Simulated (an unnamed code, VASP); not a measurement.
## One calculation of BiO, two programs

```xyz
2
Lattice="1.9999 1.1546 3.1223 -1.9999 1.1546 3.1223 0.0000 -2.3093 3.1223" Properties=species:S:1:pos:R:3 pbc="T T T"
Bi    0.0000    0.0000    0.0681
O     0.0000    0.0000    2.5078
```

Alike in both runs: task single point; functional LDA; k mesh 6 × 6 × 6; occupations gaussian, width 0.1 eV; no spin polarisation.

|  | VASP | unnamed code |
| --- | --- | --- |
| version | VASP 6.6.1 | unnamed code |
| potentials or method | VASP PAW LDA potentials, release 64 (Bi_d, O), cutoff 600 eV | scalar-relativistic, plane waves, PAW |
| valence electrons in the cell | 21 | 21 |

```csv
,VASP,unnamed code,unnamed code less VASP
gap on the k mesh at the Fermi level (eV),none,none,-
pressure (GPa),-4.9,-5.0,-0.13
"traceless stress, the component that is largest in VASP (GPa)",0.13,0.16,+0.027
rms of the force components (eV/Å),0.047,0.048,+0.0006
```

LDA's correlation is that of Perdew and Zunger in VASP and of Perdew and Wang (1992) in the unnamed code. Atom by atom the forces differ by 0.001 eV/Å (rms over components). A gap of «none» marks a metal or a gap that the smearing closes. The unnamed code's warnings: stress scf threshold loose.

Neither program's run includes spin-orbit coupling.

Time and hardware:

- unnamed code: 4.6 s of wall time on 1 thread (processor not recorded), started by `dft run input.yaml --threads 1 --pin off --max-ram 1331MiB --backend cpu --events-out ev --progress --plain --runs-dir out`.

Each time is that of a single run on a host shared with other jobs, which can slow it. A time includes anything else that the run computed. The unnamed code was a development build.
